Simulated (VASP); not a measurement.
# Ga (C2/c) in VASP: a series of runs

The runs below take Ga through electric field gradients, with PBEsol.

All numbers are computed with VASP 6.6.1; they aren't measurements. Logs are shortened: lines on timing, memory, paths and dates and some standing lists are left out, and cuts for length are marked.

## 1. The cell of the first run

It takes space group C2/c (No. 15, monoclinic). Conventional cell: a = 2.766 Å, b = 8.053 Å, c = 3.365 Å, α = 90.00°, β = 92.00°, γ = 90.00°. Ga (site symmetry 2) has 10 Ga at 2.70 to 3.37 Å within 3.6 Å.

## 2. Electric field gradients, PBEsol (zz strain of +1 %)

File INCAR:

```
SYSTEM = Ga
  ALGO = Normal
  EDIFF = 1E-8
  ENCUT = 400
  GGA = PS
  GGA_COMPAT = .False.
  ISIF = 2
  ISMEAR = -1
  LASPH = .True.
  LCHARG = .False.
  LEFG = .True.
  LREAL = .False.
  LWAVE = .False.
  NBANDS = 20
  NELM = 120
  PREC = Accurate
  SIGMA = 0.03
```

File KPOINTS:

```
k-points
0
Gamma
  14 14 11
  0 0 0
```

File POSCAR:

```
Ga
1.0
    1.3830000000     -4.0265000000      0.0000000000
    1.3830000000      4.0265000000      0.0000000000
   -0.1174500000      0.0000000000      3.3632293000
Ga
2
Direct
    0.8690000000      0.1310000000      0.2500000000
    0.1310000000      0.8690000000      0.7500000000
```

Potentials or basis: VASP PAW PBE potentials, release 64 (Ga_d).

Command:

```bash
$ cat potpaw_PBE.64/Ga_d/POTCAR > POTCAR
$ mpirun -np 1 vasp_std > vasp.out
```

OUTCAR:

```text
SYSTEM = Ga
   EDIFF = 1E-8
   ENCUT = 400
   GGA = PS
   ISIF = 2
   ISMEAR = -1
   LASPH = .True.
   LREAL = .False.
   NELM = 120
   PREC = Accurate

 ion  position               nearest neighbor table
   1  0.869  0.131  0.250-   2 2.70   2 2.70   2 2.87   2 2.87
   2  0.131  0.869  0.750-   1 2.70   1 2.70   1 2.87   1 2.87

  LATTYP: Found a base centered monoclinic cell.
 ALAT       =     2.7660000000
 B/A-ratio  =     2.9114244396
 C/A-ratio  =     1.2166592399
 COS(beta)  =    -0.0349005191

  Lattice vectors:

 A1 = (   1.3830000000,  -4.0265000000,   0.0000000000)
 A2 = (   1.3830000000,   4.0265000000,   0.0000000000)
 A3 = (  -0.1174500000,   0.0000000000,   3.3632293000)

Analysis of symmetry for initial positions (statically):
=====================================================================
 Subroutine PRICEL returns:
 Original cell was already a primitive cell.

 Routine SETGRP: Setting up the symmetry group for a
 base centered monoclinic supercell.

 Subroutine GETGRP returns: Found  4 space group operations
 (whereof  2 operations were pure point group operations)
 out of a pool of  4 trial point group operations.

The static configuration has the point symmetry S_2 .
 The point group associated with its full space group is C_2h.

Analysis of symmetry for dynamics (positions and initial velocities):
=====================================================================
 Subroutine PRICEL returns:
 Original cell was already a primitive cell.

 Routine SETGRP: Setting up the symmetry group for a
 base centered monoclinic supercell.

 Subroutine GETGRP returns: Found  4 space group operations
 (whereof  2 operations were pure point group operations)
 out of a pool of  4 trial point group operations.

The dynamic configuration has the point symmetry S_2 .
 The point group associated with its full space group is C_2h.

 Subroutine INISYM returns: Found  4 space group operations
 (whereof  2 operations are pure point group operations),
 and found     1 'primitive' translations

----------------------------------------------------------------------------------------

                                     Primitive cell

  volume of cell :      37.4573

  direct lattice vectors                    reciprocal lattice vectors
     1.383000000 -4.026500000  0.000000000     0.361532899 -0.124177325  0.012625377
     1.383000000  4.026500000  0.000000000     0.361532899  0.124177325  0.012625377
    -0.117450000  0.000000000  3.363229300     0.000000000  0.000000000  0.297333280

  length of vectors
     4.257392541  4.257392541  3.365279457     0.382472804  0.382472804  0.297333280

  position of ions in fractional coordinates (direct lattice)
     0.869000000  0.131000000  0.250000000
     0.131000000  0.869000000  0.750000000

  ion indices of the primitive-cell ions
   primitive index   ion index
                 1           1
                 2           2

----------------------------------------------------------------------------------------

 KPOINTS: k-points

Automatic generation of k-mesh.
 Grid dimensions read from file:
 generate k-points for:   14   14   11

 Generating k-lattice:

  Cartesian coordinates                     Fractional coordinates (reciprocal lattice)
     0.025823779 -0.008869809  0.000901813     0.071428571 -0.000000000 -0.000000000
     0.025823779  0.008869809  0.000901813    -0.000000000  0.071428571 -0.000000000
     0.000000000  0.000000000  0.027030298     0.000000000  0.000000000  0.090909091

  Length of vectors
     0.027319486  0.027319486  0.027030298

  Shift w.r.t. Gamma in fractional coordinates (k-lattice)
     0.000000000  0.000000000  0.000000000

 Subroutine IBZKPT returns following result:
 ===========================================

 Found    582 irreducible k-points:

 Following reciprocal coordinates:
            Coordinates               Weight
  0.000000  0.000000  0.000000      1.000000
  0.071429 -0.000000 -0.000000      4.000000
  0.142857  0.000000  0.000000      4.000000
  0.214286  0.000000 -0.000000      4.000000
  0.285714  0.000000 -0.000000      4.000000
  0.357143  0.000000 -0.000000      4.000000
[... 16 lines left out ...]
  0.214286  0.142857  0.000000      4.000000
  0.285714  0.142857 -0.000000      4.000000
 [... further k-points ...]
   k-points           NKPTS =    582   k-points in BZ     NKDIM =    582   number of bands    NBANDS=     20
   number of dos      NEDOS =    301   number of ions     NIONS =      2
   total plane-waves  NPLWV =  18816
   dimension x,y,z NGX =    28 NGY =   28 NGZ =   24
   dimension x,y,z NGXF=    56 NGYF=   56 NGZF=   48
   ions per type =               2
   NGX,Y,Z   is equivalent  to a cutoff of  10.93, 10.93, 11.86 a.u.
   NGXF,Y,Z  is equivalent  to a cutoff of  21.87, 21.87, 23.71 a.u.
 SYSTEM =  Ga
   PREC   = accura    normal or accurate (medium, high low for compatibility)
   ISTART =      0    job   : 0-new  1-cont  2-samecut
   ICHARG =      2    charge: 1-file 2-atom 10-const
   ISPIN  =      1    spin polarized calculation?
   LNONCOLLINEAR =      F non collinear calculations
   LSORBIT =      F    spin-orbit coupling
   LASPH  =      T    aspherical Exc in radial PAW
   ENCUT  =  400.0 eV  29.40 Ry    5.42 a.u.   6.94  6.94  5.49*2*pi/ulx,y,z
   NELM   =    120;   NELMIN=  2; NELMDL= -5     # of ELM steps
   EDIFF  = 0.1E-07   stopping-criterion for ELM
   LREAL  =      F    real-space projection
   EDIFFG = 0.1E-06   stopping-criterion for IOM
   NSW    =      0    number of steps for IOM
   IBRION =     -1    ionic relax: 0-MD 1-quasi-New 2-CG
   NFREE  =      0    steps in history (QN), initial steepest desc. (CG)
   ISIF   =      2    stress and relaxation
   ISYM   =      2    0-nonsym 1-usesym 2-fastsym
   POTIM  = 0.5000    time-step for ionic-motion
   TEBEG  =    0.0;   TEEND  =   0.0 temperature during run
   PSTRESS=    0.0 pullay stress
   NELECT =      26.0000    total number of electrons
   NUPDOWN=      -1.0000    fix difference up-down
   EMIN   =  10.00;   EMAX   =-10.00  energy-range for DOS
   EFERMI =   0.00;   METHOD = LEGACY
   ISMEAR =    -1;   SIGMA  =   0.03  broadening in eV -4-tet -1-fermi 0-gaus
   EFERMI_NEDOS =   21; number of points for ismear=-14 and -15
   IALGO  =     38    algorithm
   IMIX   =      4    mixing-type and parameters
     AMIX     =   0.40;   BMIX     =  1.00
     AMIX_MAG =   1.60;   BMIX_MAG =  1.00
  volume/ion in A,a.u.               =      18.73       126.39
  Fermi-wavevector in a.u.,A,eV,Ry     =   1.449508  2.739172 28.586824  2.101072
  Thomas-Fermi vector in A             =   2.567226
   LORBIT       =      0    0 simple, 1 ext, 2 COOP (PROOUT), +10 PAW based schemes
   GGA     = PS    functional components
   LHFCALC =     F    Hartree Fock is set to
   AEXX    =    0.0000 exact exchange contribution
   IVDW    =     0    specifies the selected vdW correction
   LEPSILON=     F    determine dielectric tensor
   LRPA    =     F    only Hartree local field effects (RPA)
 non-spin polarized calculation
  energy-cutoff  :      400.00
  volume of cell :       37.46
 maximum number of plane-waves:       696
   NGX = 13   NGY = 13   NGZ = 11

 number of electron      25.9999972 magnetization

 Free energy of the ion-electron system (eV)
  ---------------------------------------------------
  ext. energy  EPLUGINS =         0.00000000
  ---------------------------------------------------
  free energy    TOTEN  =        -6.66569270 eV

  energy without entropy =       -6.66397543  energy(sigma->0) =       -6.66483406

 E-fermi :   5.3985     XC(G=0): -11.1469

 val. band max:        5.3946793110   @ k =   0.5000   0.3571   0.2727
 cond. band min:       5.4023805395   @ k =  -0.2143  -0.3571   0.4545
 fundamental gap:      0.0077012286
 Fermi energy:         5.3985378418

 k-point     1 :       0.0000    0.0000    0.0000
  band No.  band energies     occupation
      1      -9.6815      2.00000
      2      -9.6695      2.00000
      3      -9.6385      2.00000
      4      -9.6138      2.00000
      5      -9.3392      2.00000
      6      -9.3374      2.00000
[... 12 lines left out ...]
     19      15.9427      0.00000
     20      18.5205      0.00000
[... 507 lines left out ...]
 k-point    24 :       0.2857    0.1429   -0.0000
  band No.  band energies     occupation
      1      -9.6331      2.00000
      2      -9.5819      2.00000
      3      -9.5465      2.00000
      4      -9.4918      2.00000
      5      -9.4573      2.00000
      6      -9.4253      2.00000
[... 12 lines left out ...]
     19      16.5656      0.00000
     20      17.5993      0.00000

 [... further k-points ...]

------------------------ aborting loop because EDIFF is reached ----------------------------------------

  FORCE on cell =-STRESS in cart. coord.  units (eV):
  Direction    XX          YY          ZZ          XY          YZ          ZX
  --------------------------------------------------------------------------------------
  -------------------------------------------------------------------------------------
  Total       -0.6288363     -0.5843708     -0.7408648      0.0000000      0.0000000     -0.0061361
  in kB      -26.8974946    -24.9955530    -31.6893375      0.0000000      0.0000000     -0.2624630
  external PRESSURE =     -27.8607950 kB  Pullay stress =       0.0000000 kB

 VOLUME and BASIS-vectors are now :
 -----------------------------------------------------------------------------
  energy-cutoff  :      400.00
  volume of cell :       37.46
      direct lattice vectors                 reciprocal lattice vectors
     1.383000000 -4.026500000  0.000000000     0.361532899 -0.124177325  0.012625377
     1.383000000  4.026500000  0.000000000     0.361532899  0.124177325  0.012625377
    -0.117450000  0.000000000  3.363229300     0.000000000  0.000000000  0.297333280

 POSITION                                       TOTAL-FORCE (eV/Angst)
 -----------------------------------------------------------------------------------
      1.35364     -2.97156      0.84081         0.000000      0.167174      0.000000
      1.29491      2.97156      2.52242        -0.000000     -0.167174     -0.000000
 -----------------------------------------------------------------------------------
    total drift:                                0.000000     -0.000000     -0.000000

  FREE ENERGIE OF THE ION-ELECTRON SYSTEM (eV)
  ---------------------------------------------------
  free  energy   TOTEN  =        -6.6656926980 eV

  energy  without entropy=       -6.6639754282  energy(sigma->0) =       -6.66483406

 Electric field gradients (V/A^2)
---------------------------------------------------------------------
 ion       V_xx      V_yy      V_zz      V_xy      V_xz      V_yz
---------------------------------------------------------------------
   1      -7.187   -17.781    24.967    -0.000    -2.530     0.000
   2      -7.187   -17.781    24.967    -0.000    -2.530     0.000
---------------------------------------------------------------------

 Electric field gradients after diagonalization (V/A^2)
 (convention: |V_zz| > |V_xx| > |V_yy|)
----------------------------------------------------------------------
 ion       V_xx      V_yy      V_zz     asymmetry (V_yy - V_xx)/ V_zz
----------------------------------------------------------------------
   1     -17.781    -7.385    25.165       0.413
   2     -17.781    -7.385    25.165       0.413
----------------------------------------------------------------------

           NMR quadrupolar parameters

 Cq : quadrupolar parameter    Cq=e*Q*V_zz/h
 eta: asymmetry parameters     (V_yy - V_xx)/ V_zz
 Q  : nuclear electric quadrupole moment in mb (millibarn)
----------------------------------------------------------------------
 ion       Cq(MHz)       eta       Q (mb)
----------------------------------------------------------------------
   1       0.061       0.413       1.000
   2       0.061       0.413       1.000
----------------------------------------------------------------------
```

It took 5 min on 1 thread of Intel Xeon Platinum 8259CL at 2.50GHz (Skylake/Cascade Lake), shared host; peak memory 0.34 GiB.

Results:

```yaml
Free_energy: -6.6657 eV
Pressure: -2.8 GPa
Largest_force: 0.167 eV/Å
Band_gap_on_the_k_mesh: zero (bands 13 and 14 overlap by 7.82 eV)
Largest_electric_field_gradient_by_atom: Ga +25.2 V/Å²
```

Forces on the atoms (eV/Å):
```
Ga   0.000  0.167  0.000
Ga   0.000 -0.167  0.000
```

Levels at points of the mesh, in eV from the Fermi level:
```csv
k point,band 11,band 12,band 13,band 14,band 15,band 16
"(0.00, 0.00, 0.00)",-11.16,-2.01,-1.63,1.47,5.27,9.75
"(0.50, 0.00, 0.00)",-5.98,-4.96,-1.27,0.04,5.64,6.51
"(0.50, 0.50, 0.00)",-9.03,-8.53,3.83,4.40,5.60,5.85
```

Electric field gradients, principal values (V/Å²):
| atom | least | middle | greatest (by size) |
| --- | --- | --- | --- |
| 1 Ga | -7.385 | -17.781 | 25.165 |
| 2 Ga | -7.385 | -17.781 | 25.165 |

Caveat: the cell differs from its parent crystal (zz strain of +1 %); without QUAD_EFG the Cq values of the log hold for a quadrupole moment of 1 mb, not for the nuclei; the PAW data sets were made with another functional, which shifts forces and pressure a little.

## 3. Electric field gradients, PBEsol (zz strain of +1 %)

File INCAR:

```
PREC = Accurate
ENCUT = 400
EDIFF = 1E-8
ISMEAR = -1
SIGMA = 0.03
LREAL = False
LASPH = True
NELM = 120
ALGO = Normal
ISIF = 2
LWAVE = False
LCHARG = False
GGA = PS
LEFG = True
NBANDS = 20
GGA_COMPAT = False
```

File KPOINTS:

```
regular mesh
0
Gamma
  14 14 11
```

POSCAR is that of step 2.

Potentials or basis: VASP PAW PBE potentials, release 64 (Ga_d).

Command:

```bash
$ cat potpaw_PBE.64/Ga_d/POTCAR > POTCAR
$ mpirun -np 1 vasp_std > vasp.out
```

OUTCAR:

```text
PREC = Accurate
   ENCUT = 400
   EDIFF = 1E-8
   ISMEAR = -1
   LREAL = False
   LASPH = True
   NELM = 120
   ISIF = 2
   GGA = PS

 ion  position               nearest neighbor table
   1  0.869  0.131  0.250-   2 2.70   2 2.70   2 2.87   2 2.87
   2  0.131  0.869  0.750-   1 2.70   1 2.70   1 2.87   1 2.87

  LATTYP: Found a base centered monoclinic cell.
 ALAT       =     2.7660000000
 B/A-ratio  =     2.9114244396
 C/A-ratio  =     1.2166592399
 COS(beta)  =    -0.0349005191

  Lattice vectors:

 A1 = (   1.3830000000,  -4.0265000000,   0.0000000000)
 A2 = (   1.3830000000,   4.0265000000,   0.0000000000)
 A3 = (  -0.1174500000,   0.0000000000,   3.3632293000)

Analysis of symmetry for initial positions (statically):
=====================================================================
 Subroutine PRICEL returns:
 Original cell was already a primitive cell.

[... 744 lines left out ...]
  volume of cell :       37.46
      direct lattice vectors                 reciprocal lattice vectors
     1.383000000 -4.026500000  0.000000000     0.361532899 -0.124177325  0.012625377
     1.383000000  4.026500000  0.000000000     0.361532899  0.124177325  0.012625377
    -0.117450000  0.000000000  3.363229300     0.000000000  0.000000000  0.297333280

 POSITION                                       TOTAL-FORCE (eV/Angst)
 -----------------------------------------------------------------------------------
      1.35364     -2.97156      0.84081         0.000000      0.167174      0.000000
      1.29491      2.97156      2.52242        -0.000000     -0.167174     -0.000000
 -----------------------------------------------------------------------------------
    total drift:                                0.000000     -0.000000     -0.000000

  FREE ENERGIE OF THE ION-ELECTRON SYSTEM (eV)
  ---------------------------------------------------
  free  energy   TOTEN  =        -6.6656926980 eV

  energy  without entropy=       -6.6639754282  energy(sigma->0) =       -6.66483406

 Electric field gradients (V/A^2)
---------------------------------------------------------------------
 ion       V_xx      V_yy      V_zz      V_xy      V_xz      V_yz
---------------------------------------------------------------------
   1      -7.187   -17.781    24.967    -0.000    -2.530     0.000
   2      -7.187   -17.781    24.967    -0.000    -2.530     0.000
---------------------------------------------------------------------

 Electric field gradients after diagonalization (V/A^2)
 (convention: |V_zz| > |V_xx| > |V_yy|)
----------------------------------------------------------------------
 ion       V_xx      V_yy      V_zz     asymmetry (V_yy - V_xx)/ V_zz
----------------------------------------------------------------------
   1     -17.781    -7.385    25.165       0.413
   2     -17.781    -7.385    25.165       0.413
----------------------------------------------------------------------

           NMR quadrupolar parameters

 Cq : quadrupolar parameter    Cq=e*Q*V_zz/h
 eta: asymmetry parameters     (V_yy - V_xx)/ V_zz
 Q  : nuclear electric quadrupole moment in mb (millibarn)
----------------------------------------------------------------------
 ion       Cq(MHz)       eta       Q (mb)
----------------------------------------------------------------------
   1       0.061       0.413       1.000
   2       0.061       0.413       1.000
----------------------------------------------------------------------
```

OSZICAR:

```text
N       E                     dE             d eps       ncg     rms          rms(c)
DAV:   1     0.118423837275E+03    0.11842E+03   -0.11461E+04 24660   0.211E+03
DAV:   2     0.328956912359E+01   -0.11513E+03   -0.11236E+03 24256   0.340E+02
DAV:   3    -0.661082179827E+01   -0.99004E+01   -0.98573E+01 26224   0.860E+01
DAV:   4    -0.675122232182E+01   -0.14040E+00   -0.14034E+00 26672   0.116E+01
DAV:   5    -0.675365440367E+01   -0.24321E-02   -0.24320E-02 26476   0.146E+00    0.152E+00
DAV:   6    -0.668048259776E+01    0.73172E-01   -0.14331E-01 31056   0.626E+00    0.735E-01
DAV:   7    -0.666744735088E+01    0.13035E-01   -0.22034E-02 33492   0.203E+00    0.224E-01
DAV:   8    -0.666568096050E+01    0.17664E-02   -0.24306E-03 25676   0.680E-01    0.161E-02
DAV:   9    -0.666569189180E+01   -0.10931E-04   -0.99382E-05 26888   0.977E-02    0.767E-03
DAV:  10    -0.666569250458E+01   -0.61278E-06   -0.54865E-06 25716   0.260E-02    0.260E-03
DAV:  11    -0.666569270632E+01   -0.20175E-06   -0.52337E-07 27848   0.810E-03    0.548E-04
DAV:  12    -0.666569269798E+01    0.83437E-08   -0.92452E-08 27136   0.440E-03
   1 F= -.66656927E+01 E0= -.66648341E+01  d E =-.171727E-02
```

stdout:

```text
POSCAR found type information on POSCAR Ga
 POSCAR found :  1 types and       2 ions
 scaLAPACK will be used
 -----------------------------------------------------------------------------
|                                                                             |
|                                                                             |
|     You enforced a specific xc type in the INCAR file but a different       |
|     I HOPE YOU KNOW WHAT YOU ARE DOING!                                     |
|                                                                             |
 -----------------------------------------------------------------------------

 LDA part: xc-table for (Slater+PW92), standard interpolation
 POSCAR, INCAR and KPOINTS ok, starting setup
 FFT: planning ... GRIDC
 FFT: planning ... GRID_SOFT
 FFT: planning ... GRID
 WAVECAR not read
 entering main loop
ion   1

ion   2
```

Wall time 3.9 min (1 thread of Intel Xeon Platinum 8259CL at 2.50GHz (Skylake/Cascade Lake), shared host); peak memory 0.34 GiB.

What came out:

```yaml
Free_energy: -6.6657 eV
Pressure: -2.8 GPa
Largest_force: 0.167 eV/Å
Band_gap_on_the_k_mesh: zero (bands 13 and 14 overlap by 7.82 eV)
Largest_electric_field_gradient_by_atom: Ga +25.2 V/Å²
```

Forces on the atoms (eV/Å):
```
Ga   0.000  0.167  0.000
Ga   0.000 -0.167  0.000
```

Levels at points of the mesh, in eV from the Fermi level:
```tsv
k point	band 10	band 11	band 12	band 13	band 14	band 15	band 16	band 17
(0.00, 0.00, 0.00)	-14.56	-11.16	-2.01	-1.63	1.47	5.27	9.75	10.02
(0.50, 0.00, 0.00)	-14.57	-5.98	-4.96	-1.27	0.04	5.64	6.51	8.28
(0.50, 0.50, 0.00)	-14.62	-9.03	-8.53	3.83	4.40	5.60	5.85	7.62
```

Electric field gradients, principal values (V/Å²):
| atom | least | middle | greatest (by size) |
| --- | --- | --- | --- |
| 1 Ga | -7.385 | -17.781 | 25.165 |
| 2 Ga | -7.385 | -17.781 | 25.165 |

Caveat: the cell differs from its parent crystal (zz strain of +1 %); without QUAD_EFG the Cq values of the log hold for a quadrupole moment of 1 mb, not for the nuclei; the PAW data sets were made with another functional, which shifts forces and pressure a little.

[end of part 1 of 3]

The gap in the log of VASP goes by the Fermi energy; the results here count the filled bands.